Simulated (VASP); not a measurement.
A run of VASP 6.6.1 is set up as follows.

File INCAR:

```
SYSTEM = Ni
PREC = Accurate
ENCUT = 520
EDIFF = 1E-7
ISMEAR = -1
SIGMA = 0.1
LREAL = .False.
LASPH = .True.
NELM = 100
ALGO = Normal
ISIF = 2
LWAVE = .False.
LCHARG = .True.
GGA = RE
LELF = .True.
LVHAR = .True.
NBANDS = 11
```

KPOINTS

```
Automatic mesh
0
Gamma
  18 18 18
  0 0 0
```

Contents of POSCAR:

```
Ni
1.0
   -1.4260601534      1.4260601534      1.4260601534
    1.4260601534     -1.4260601534      1.4260601534
    1.4260601534      1.4260601534     -1.4260601534
Ni
1
Direct
    0.0000000000      0.0000000000      0.0000000000
```

Potentials or basis: VASP PAW PBE potentials, release 64 (Ni).

The run is started by

```bash
$ cat potpaw_PBE.64/Ni/POTCAR > POTCAR
$ mpirun -np 1 vasp_std > vasp.out
```

(1) Estimate the pressure.

(2) Predict the band gap on the k mesh.

Answers

(1) -6.3 GPa.

(2) zero (band 5 reaches 8.76 eV, above the bottom of band 6 at 7.84 eV).

Caveat: the PAW data sets were made with another functional, which shifts forces and pressure a little; the run has no spin polarisation.

The revPBE single point behind this needed 31 s (wall time) on one MPI rank of Intel Xeon 8259CL. The host was shared with other jobs.
